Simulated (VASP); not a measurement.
# Si48H21CN: single point with PBE+D3(BJ)

System: Si48H21CN, a slab with vacuum.

```
Si H N C
1.0
     7.68059    7.68059    0.00000
    -7.68059    7.68059    0.00000
     0.00000    0.00000   23.42765
Si H N C
48 21 1 1
Direct
  0.68677 0.31555 0.40974
  0.81538 0.68188 0.40966
  0.05221 0.94745 0.42931
  0.31747 0.18613 0.40940
  0.96551 0.54037 0.43881
  0.21009 0.78659 0.42785
  0.46122 0.03906 0.43747
  0.53925 0.46082 0.44001
  0.87660 0.38966 0.37802
  0.88471 0.87195 0.37600
  0.12751 0.11519 0.37652
  0.38880 0.37674 0.37751
  0.11382 0.62916 0.37570
  0.37146 0.88484 0.37821
  0.61210 0.12650 0.37666
  0.62417 0.61130 0.37794
  0.99949 0.25118 0.32421
  0.00208 0.74977 0.31170
  0.25019 0.99566 0.31313
  0.49885 0.25047 0.31217
  0.24948 0.50005 0.32437
  0.50004 0.75073 0.32508
  0.74920 0.00070 0.32392
  0.75002 0.50012 0.31265
  0.87360 0.12682 0.26457
  0.87638 0.62409 0.25670
  0.12393 0.87600 0.25560
  0.37479 0.12205 0.25738
  0.12694 0.37322 0.26434
  0.37380 0.62670 0.26496
  0.62631 0.87316 0.26452
  0.62317 0.37687 0.25639
  0.75102 0.24908 0.20255
  0.74884 0.75110 0.20249
  0.99622 0.00406 0.20248
  0.24906 0.25036 0.20263
  0.00363 0.49662 0.20275
  0.25180 0.74824 0.20227
  0.50310 0.99649 0.20288
  0.49600 0.50429 0.20262
  0.87500 0.37500 0.14551
  0.87500 0.87500 0.14551
  0.12500 0.12500 0.14551
  0.37500 0.37500 0.14551
  0.12500 0.62500 0.14551
  0.37500 0.87500 0.14551
  0.62500 0.12500 0.14551
  0.62500 0.62500 0.14551
  0.95163 0.29837 0.10671
  0.79837 0.45163 0.10671
  0.95163 0.79837 0.10671
  0.79837 0.95163 0.10671
  0.20163 0.04837 0.10671
  0.04837 0.20163 0.10671
  0.45163 0.29837 0.10671
  0.29837 0.45163 0.10671
  0.20163 0.54837 0.10671
  0.04837 0.70163 0.10671
  0.45163 0.79837 0.10671
  0.29837 0.95163 0.10671
  0.70163 0.04837 0.10671
  0.54837 0.20163 0.10671
  0.70163 0.54837 0.10671
  0.54837 0.70163 0.10671
  0.19650 0.65436 0.50711
  0.01344 0.98458 0.48846
  0.36899 0.86467 0.52277
  0.23775 0.84392 0.56708
  0.36014 0.73392 0.56792
  0.25005 0.72586 0.49372
  0.30583 0.79525 0.54035
```

```yaml
Program: VASP 6.6.1
Task: single point
Functional: PBE
Dispersion: D3(BJ)
Potentials_or_basis: VASP PAW PBE potentials, release 64 (Si, H, N, C)
Cutoff: 520 eV
k_mesh: 1 × 1 × 1
Occupations: gaussian, width 0.03 eV
Spin: no spin polarisation
```

The largest force is 0.330 eV/Å and the dispersion energy per atom is -0.181 eV.

Forces in eV/Å, atoms in the order of the input:
```
Si   0.006  0.000 -0.002
Si  -0.006 -0.001 -0.002
Si  -0.007  0.001  0.005
Si  -0.003  0.000 -0.007
Si   0.002  0.002 -0.005
Si   0.005 -0.001  0.001
Si   0.002  0.000 -0.004
Si  -0.002  0.000 -0.002
Si  -0.002 -0.005 -0.002
Si   0.005  0.002 -0.004
Si   0.003 -0.001 -0.004
Si   0.001 -0.003 -0.002
Si  -0.002  0.000 -0.004
Si  -0.004  0.000  0.000
Si  -0.002  0.003 -0.002
Si   0.003  0.002 -0.001
Si  -0.003  0.001  0.002
Si   0.000 -0.001 -0.001
Si   0.001  0.002 -0.002
Si   0.001 -0.002 -0.002
Si   0.000  0.000  0.003
Si  -0.001  0.003  0.000
Si  -0.003 -0.001  0.001
Si   0.001  0.000 -0.002
Si  -0.001  0.000 -0.001
Si   0.000  0.000  0.001
Si  -0.001  0.000  0.001
Si  -0.002  0.000 -0.001
Si   0.000  0.000 -0.001
Si   0.000  0.001 -0.002
Si   0.001 -0.001 -0.001
Si   0.001  0.000  0.001
Si   0.000 -0.001  0.000
Si   0.000  0.000  0.001
Si   0.003 -0.001  0.000
Si  -0.001 -0.002  0.000
Si  -0.001 -0.001  0.000
Si  -0.001  0.000  0.000
Si   0.000  0.002  0.000
Si   0.005  0.000 -0.002
Si   0.287  0.024 -0.046
Si  -0.309 -0.010 -0.073
Si  -0.307  0.021 -0.110
Si  -0.267 -0.016 -0.026
Si   0.317  0.005 -0.090
Si   0.310  0.004 -0.089
Si   0.268 -0.028 -0.016
Si  -0.303  0.007 -0.085
H   -0.279 -0.022 -0.006
H    0.255  0.020  0.083
H   -0.255  0.033  0.085
H    0.282 -0.030 -0.012
H   -0.257 -0.036  0.082
H    0.283  0.034 -0.012
H   -0.256  0.032  0.082
H    0.287 -0.044  0.002
H   -0.293  0.011 -0.017
H    0.256 -0.019  0.081
H   -0.290 -0.012 -0.014
H    0.258  0.021  0.081
H   -0.277  0.015 -0.002
H    0.255 -0.019  0.082
H   -0.255 -0.026  0.084
H    0.290  0.033 -0.007
H    0.007  0.002 -0.005
H    0.005  0.000 -0.010
H   -0.001  0.020 -0.005
H   -0.011 -0.002  0.009
H    0.012  0.000  0.010
N   -0.018 -0.036 -0.030
C    0.007  0.017  0.015
```

Levels at points of the mesh, in eV from the Fermi level:
```csv
k point,band 107,band 108,band 109,band 110,band 111,band 112,band 113,band 114,band 115,band 116
"(0.00, 0.00, 0.00)",-0.58,-0.48,-0.39,-0.23,-0.14,0.36,1.01,1.09,1.15,1.16
```

It took 30 min on 1 thread of Oxide Virtual Turin-like Processor (shared host), peak memory 2 GiB.

Caveat: the k points lie up to 0.58 Å⁻¹ apart; there is no dipole correction, which matters where the two faces differ.
